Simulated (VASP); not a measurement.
# TaS2 in VASP: single point with PBEsol+D3(BJ)

Aim: the single point of TaS2 with PBEsol+D3(BJ).

All numbers are computed with VASP 6.6.1; they aren't measurements. Logs are shortened: lines on timing, memory, paths and dates and some standing lists are left out, and cuts for length are marked.

## (1) The cell of the first run

The cell holds a slab with vacuum, 3 atoms: a = 3.181 Å, b = 3.181 Å, c = 24.520 Å, α = 90.00°, β = 90.00°, γ = 120.00°.

## (2) Single point, PBEsol+D3(BJ)

INCAR reads:

```
PREC     = Accurate       # precision mode
ENCUT    = 400            # plane-wave cutoff, eV
EDIFF    = 1E-6           # SCF threshold, eV
ISMEAR   = 0              # smearing method
SIGMA    = 0.04           # smearing width, eV
LREAL    = F              # projectors in reciprocal space
LASPH    = T              # aspherical terms in the spheres
NELM     = 120            # most SCF steps
ALGO     = Normal         # electronic algorithm
ISIF     = 2              # what is computed and relaxed
LWAVE    = F              # write WAVECAR
LCHARG   = F              # write CHGCAR
LDIPOL   = T            
IDIPOL   = 3            
DIPOL    = 0.5 0.5 0.381
GGA      = PS             # functional
IVDW     = 12             # dispersion correction
NBANDS   = 18             # bands
GGA_COMPAT= F            
NELMDL   = -8
```

KPOINTS reads:

```
Automatic mesh
0
Gamma
  12 12 1
```

POSCAR reads:

```
TaS2
1.0
    3.1813364992      0.0000000000      0.0000000000
   -1.5906682496      2.7551182263      0.0000000000
    0.0000000000      0.0000000000     24.5200000000
S Ta
2 1
Direct
    0.6666666667      0.3333333333      0.3162590791
    0.6666666667      0.3333333333      0.4461351426
    0.3333333333      0.6666666667      0.3816070235
```

Potentials or basis: VASP PAW PBE potentials, release 64 (S, Ta_pv).

Launch:

```
> cat potpaw_PBE.64/S/POTCAR potpaw_PBE.64/Ta_pv/POTCAR > POTCAR
> mpirun -np 1 vasp_std > vasp.out
```

OUTCAR:

```text
PREC = Accurate
   ENCUT = 400
   EDIFF = 1E-6
   ISMEAR = 0
   LREAL = F
   LASPH = T
   NELM = 120
   ISIF = 2
   GGA = PS
   IVDW = 12
   NELMDL = -8
 IVDW          = 12

 ion  position               nearest neighbor table
   1  0.667  0.333  0.316-   3 2.44   3 2.44   3 2.44
   2  0.667  0.333  0.446-   3 2.42   3 2.42   3 2.42
   3  0.333  0.667  0.382-   2 2.42   2 2.42   2 2.42   1 2.44   1 2.44   1 2.44

  LATTYP: Found a hexagonal cell.
 ALAT       =     3.1813364992
 C/A-ratio  =     7.7074525144

  Lattice vectors:

 A1 = (   3.1813364992,   0.0000000000,   0.0000000000)
 A2 = (  -1.5906682496,   2.7551182263,   0.0000000000)
 A3 = (   0.0000000000,   0.0000000000,  24.5200000000)

Analysis of symmetry for initial positions (statically):
=====================================================================
 Subroutine PRICEL returns:
 Original cell was already a primitive cell.

 Routine SETGRP: Setting up the symmetry group for a
 hexagonal supercell.

 Subroutine GETGRP returns: Found  6 space group operations
 (whereof  6 operations were pure point group operations)
 out of a pool of 24 trial point group operations.

The static configuration has the point symmetry C_3v.

Analysis of symmetry for dynamics (positions and initial velocities):
=====================================================================
 Subroutine PRICEL returns:
 Original cell was already a primitive cell.

 Routine SETGRP: Setting up the symmetry group for a
 hexagonal supercell.

 Subroutine GETGRP returns: Found  6 space group operations
 (whereof  6 operations were pure point group operations)
 out of a pool of 24 trial point group operations.

The dynamic configuration has the point symmetry C_3v.

 Subroutine INISYM returns: Found  6 space group operations
 (whereof  6 operations are pure point group operations),
 and found     1 'primitive' translations

----------------------------------------------------------------------------------------

                                     Primitive cell

  volume of cell :     214.9168

  direct lattice vectors                    reciprocal lattice vectors
     3.181336499  0.000000000  0.000000000     0.314333300  0.181480415  0.000000000
    -1.590668250  2.755118226  0.000000000     0.000000000  0.362960831  0.000000000
     0.000000000  0.000000000 24.520000000     0.000000000  0.000000000  0.040783034

  length of vectors
     3.181336499  3.181336499 24.520000000     0.362960831  0.362960831  0.040783034

  position of ions in fractional coordinates (direct lattice)
     0.666666667  0.333333333  0.316259079
     0.666666667  0.333333333  0.446135143
     0.333333333  0.666666667  0.381607024

  ion indices of the primitive-cell ions
   primitive index   ion index
                 1           1
                 2           2
                 3           3

----------------------------------------------------------------------------------------

 KPOINTS: Automatic mesh

Automatic generation of k-mesh.
 Grid dimensions read from file:
 generate k-points for:   12   12    1

 Generating k-lattice:

  Cartesian coordinates                     Fractional coordinates (reciprocal lattice)
     0.026194442  0.015123368  0.000000000     0.083333333  0.000000000  0.000000000
     0.000000000  0.030246736  0.000000000     0.000000000  0.083333333  0.000000000
     0.000000000  0.000000000  0.040783034     0.000000000  0.000000000  1.000000000

  Length of vectors
     0.030246736  0.030246736  0.040783034

  Shift w.r.t. Gamma in fractional coordinates (k-lattice)
     0.000000000  0.000000000  0.000000000

 Subroutine IBZKPT returns following result:
 ===========================================

 Found     19 irreducible k-points:

 Following reciprocal coordinates:
            Coordinates               Weight
  0.000000  0.000000  0.000000      1.000000
  0.083333  0.000000  0.000000      6.000000
  0.166667  0.000000  0.000000      6.000000
  0.250000  0.000000  0.000000      6.000000
  0.333333  0.000000  0.000000      6.000000
  0.416667 -0.000000  0.000000      6.000000
[... 11 lines left out ...]
  0.333333  0.250000  0.000000     12.000000
  0.333333  0.333333  0.000000      2.000000
   k-points           NKPTS =     19   k-points in BZ     NKDIM =     19   number of bands    NBANDS=     18
   number of dos      NEDOS =    301   number of ions     NIONS =      3
   total plane-waves  NPLWV =  92160
   dimension x,y,z NGX =    24 NGY =   24 NGZ =  160
   dimension x,y,z NGXF=    48 NGYF=   48 NGZF=  320
   ions per type =               2   1
   NGX,Y,Z   is equivalent  to a cutoff of  12.54, 12.54, 10.85 a.u.
   NGXF,Y,Z  is equivalent  to a cutoff of  25.08, 25.08, 21.70 a.u.
 SYSTEM =  unknown system
   PREC   = accura    normal or accurate (medium, high low for compatibility)
   ISTART =      0    job   : 0-new  1-cont  2-samecut
   ICHARG =      2    charge: 1-file 2-atom 10-const
   ISPIN  =      1    spin polarized calculation?
   LNONCOLLINEAR =      F non collinear calculations
   LSORBIT =      F    spin-orbit coupling
   LASPH  =      T    aspherical Exc in radial PAW
   ENCUT  =  400.0 eV  29.40 Ry    5.42 a.u.   5.19  5.19 39.99*2*pi/ulx,y,z
   NELM   =    120;   NELMIN=  2; NELMDL= -8     # of ELM steps
   EDIFF  = 0.1E-05   stopping-criterion for ELM
   LREAL  =      F    real-space projection
   EDIFFG = 0.1E-04   stopping-criterion for IOM
   NSW    =      0    number of steps for IOM
   IBRION =     -1    ionic relax: 0-MD 1-quasi-New 2-CG
   NFREE  =      0    steps in history (QN), initial steepest desc. (CG)
   ISIF   =      2    stress and relaxation
   ISYM   =      2    0-nonsym 1-usesym 2-fastsym
   POTIM  = 0.5000    time-step for ionic-motion
   TEBEG  =    0.0;   TEEND  =   0.0 temperature during run
   PSTRESS=    0.0 pullay stress
   NELECT =      23.0000    total number of electrons
   NUPDOWN=      -1.0000    fix difference up-down
   EMIN   =  10.00;   EMAX   =-10.00  energy-range for DOS
   EFERMI =   0.00;   METHOD = LEGACY
   ISMEAR =     0;   SIGMA  =   0.04  broadening in eV -4-tet -1-fermi 0-gaus
   EFERMI_NEDOS =   21; number of points for ismear=-14 and -15
   IALGO  =     38    algorithm
   IMIX   =      4    mixing-type and parameters
     AMIX     =   0.40;   BMIX     =  1.00
     AMIX_MAG =   1.60;   BMIX_MAG =  1.00
  volume/ion in A,a.u.               =      71.64       483.44
  Fermi-wavevector in a.u.,A,eV,Ry     =   0.777250  1.468789  8.219516  0.604117
  Thomas-Fermi vector in A             =   1.879898
   LORBIT       =      0    0 simple, 1 ext, 2 COOP (PROOUT), +10 PAW based schemes
   GGA     = PS    functional components
   LHFCALC =     F    Hartree Fock is set to
   AEXX    =    0.0000 exact exchange contribution
   IVDW    =    12    specifies the selected vdW correction
   LEPSILON=     F    determine dielectric tensor
   LRPA    =     F    only Hartree local field effects (RPA)
 non-spin polarized calculation
 Gauss-broadening in eV      SIGMA  =   0.04
  energy-cutoff  :      400.00
  volume of cell :      214.92
 maximum number of plane-waves:      3925
 NGX is ok and might be reduce to    24
   NGX = 11   NGY = 11   NGZ = 79

 dipolmoment           0.000000      0.000000      0.000700 electrons x Angstroem

 number of electron      23.0000003 magnetization

 dipolmoment           0.000000      0.000000     -0.002402 electrons x Angstroem

 Free energy of the ion-electron system (eV)
  ---------------------------------------------------
  ext. energy  EPLUGINS =         0.00000000
  ---------------------------------------------------
  free energy    TOTEN  =       -24.46302916 eV

  energy without entropy =      -24.46101405  energy(sigma->0) =      -24.46202161

 E-fermi :  -3.0916     XC(G=0):  -3.1448

 val. band max:       -3.1210198980   @ k =   0.4167   0.0833   0.0000
 cond. band min:      -2.9392761612   @ k =   0.1667   0.0833   0.0000
 fundamental gap:      0.1817437368
 Fermi energy:        -3.0916220515

 k-point     1 :       0.0000    0.0000    0.0000
  band No.  band energies     occupation
      1     -37.2353      2.00000
      2     -36.9920      2.00000
      3     -36.9920      2.00000
      4     -17.4081      2.00000
      5     -15.7824      2.00000
      6      -9.0583      2.00000
[... 10 lines left out ...]
     17       2.2469      0.00000
     18       2.5399      0.00000

 k-point     2 :       0.0833    0.0000    0.0000
  band No.  band energies     occupation
      1     -37.2288      2.00000
      2     -37.0261      2.00000
      3     -36.9996      2.00000
      4     -17.2882      2.00000
      5     -15.7425      2.00000
      6      -8.9130      2.00000
[... 10 lines left out ...]
     17       2.5514      0.00000
     18       2.6850      0.00000

 k-point     3 :       0.1667    0.0000    0.0000
  band No.  band energies     occupation
      1     -37.2108      2.00000
      2     -37.1182      2.00000
      3     -37.0205      2.00000
      4     -16.9484      2.00000
      5     -15.6290      2.00000
      6      -8.5202      2.00000
[... 10 lines left out ...]
     17       3.0246      0.00000
     18       3.0961      0.00000

 k-point     4 :       0.2500    0.0000    0.0000
  band No.  band energies     occupation
      1     -37.2416      2.00000
      2     -37.1862      2.00000
      3     -37.0489      2.00000
      4     -16.4467      2.00000
      5     -15.4622      2.00000
      6      -8.1043      2.00000
[... 10 lines left out ...]
     17       3.6088      0.00000
     18       3.7168      0.00000

 k-point     5 :       0.3333    0.0000    0.0000
  band No.  band energies     occupation
      1     -37.3622      2.00000
      2     -37.1614      2.00000
      3     -37.0770      2.00000
      4     -15.8827      2.00000
      5     -15.2783      2.00000
      6      -8.3781      2.00000
[... 10 lines left out ...]
     17       3.9863      0.00000
     18       4.3895      0.00000

 k-point     6 :       0.4167   -0.0000    0.0000
  band No.  band energies     occupation
      1     -37.4488      2.00000
      2     -37.1432      2.00000
      3     -37.0975      2.00000
      4     -15.4103      2.00000
      5     -15.1284      2.00000
      6      -8.9142      2.00000
[... 202 lines left out ...]
 k-point    16 :       0.4167    0.1667    0.0000
  band No.  band energies     occupation
      1     -37.4404      2.00000
      2     -37.1824      2.00000
      3     -37.1308      2.00000
      4     -15.0806      2.00000
      5     -14.9816      2.00000
      6      -8.7169      2.00000
[... 10 lines left out ...]
     17       3.2574      0.00000
     18       5.9880      0.00000

 k-point    17 :       0.2500    0.2500    0.0000
  band No.  band energies     occupation
      1     -37.3908      2.00000
      2     -37.1991      2.00000
      3     -37.1366      2.00000
      4     -15.2467      2.00000
      5     -15.0412      2.00000
      6      -8.3021      2.00000
[... 10 lines left out ...]
     17       4.3693      0.00000
     18       5.3470      0.00000

 k-point    18 :       0.3333    0.2500    0.0000
  band No.  band energies     occupation
      1     -37.3963      2.00000
      2     -37.2482      2.00000
      3     -37.1275      2.00000
      4     -15.0044      2.00000
      5     -14.9240      2.00000
      6      -8.2906      2.00000
[... 10 lines left out ...]
     17       3.8745      0.00000
     18       5.2613      0.00000

 k-point    19 :       0.3333    0.3333    0.0000
  band No.  band energies     occupation
      1     -37.3582      2.00000
      2     -37.3068      2.00000
      3     -37.1242      2.00000
      4     -14.9374      2.00000
      5     -14.8534      2.00000
      6      -8.3748      2.00000
[... 10 lines left out ...]
     17       4.0782      0.00000
     18       4.7557      0.00000

------------------------ aborting loop because EDIFF is reached ----------------------------------------

 vacuum level on the upper side and lower side of the slab       (xc-potential included)        -0.034         0.015

 Edisp (eV)   -0.75708

 E8    (eV) :    -0.5154

  FORCE on cell =-STRESS in cart. coord.  units (eV):
  Direction    XX          YY          ZZ          XY          YZ          ZX
  --------------------------------------------------------------------------------------
  -------------------------------------------------------------------------------------
  Total       3.03198     3.03198     0.07432     0.00000     0.00000    -0.00000
  in kB      22.60300    22.60300     0.55408     0.00000     0.00000    -0.00000
  external pressure =       15.25 kB  Pullay stress =        0.00 kB

 VOLUME and BASIS-vectors are now :
 -----------------------------------------------------------------------------
  energy-cutoff  :      400.00
  volume of cell :      214.92
      direct lattice vectors                 reciprocal lattice vectors
     3.181336499  0.000000000  0.000000000     0.314333300  0.181480415  0.000000000
    -1.590668250  2.755118226  0.000000000     0.000000000  0.362960831  0.000000000
     0.000000000  0.000000000 24.520000000     0.000000000  0.000000000  0.040783034

 POSITION                                       TOTAL-FORCE (eV/Angst)
 -----------------------------------------------------------------------------------
      1.59067      0.91837      7.75467        -0.000000      0.000000      0.103559
      1.59067      0.91837     10.93923         0.000000     -0.000000      0.169207
     -0.00000      1.83675      9.35700        -0.000000     -0.000000     -0.272765
 -----------------------------------------------------------------------------------
    total drift:                               -0.000000      0.000000     -0.000103

  FREE ENERGIE OF THE ION-ELECTRON SYSTEM (eV)
  ---------------------------------------------------
  free  energy   TOTEN  =       -25.2201084048 eV

  energy  without entropy=      -25.2180932992  energy(sigma->0) =      -25.21910085

 vacuum level on the upper side and lower side of the slab         2.729         2.785
```

Run time: 98 s. Hardware: 1 thread of Intel Xeon (Emerald Rapids), shared host; peak memory 0.29 GiB.

Results:

```yaml
Free_energy: -25.2201 eV
Largest_force: 0.273 eV/Å
Band_gap_on_the_k_mesh: zero (an odd number of electrons rules out a gap without spin polarisation)
Dispersion_energy_per_atom: -0.252 eV
```

Forces on the atoms (eV/Å):
```
S    0.000  0.000  0.104
S    0.000  0.000  0.169
Ta   0.000  0.000 -0.273
```

Levels at points of the mesh, in eV from the Fermi level:
```csv
k point,band 9,band 10,band 11,band 12,band 13,band 14
"(0.00, 0.00, 0.00)",-1.85,-0.82,-0.82,0.70,3.71,3.71
"(0.50, 0.00, 0.00)",-2.72,-1.78,-0.77,-0.30,4.47,4.56
```

Caveat: the PAW data sets were made with another functional, which shifts forces and pressure a little; spin-orbit coupling is left out, which moves the levels of the heavy elements; an odd number of electrons without spin polarisation forces a metal; a magnetic or distorted state may lie lower.

The gap in the log of VASP goes by the Fermi energy; the results here count the filled bands.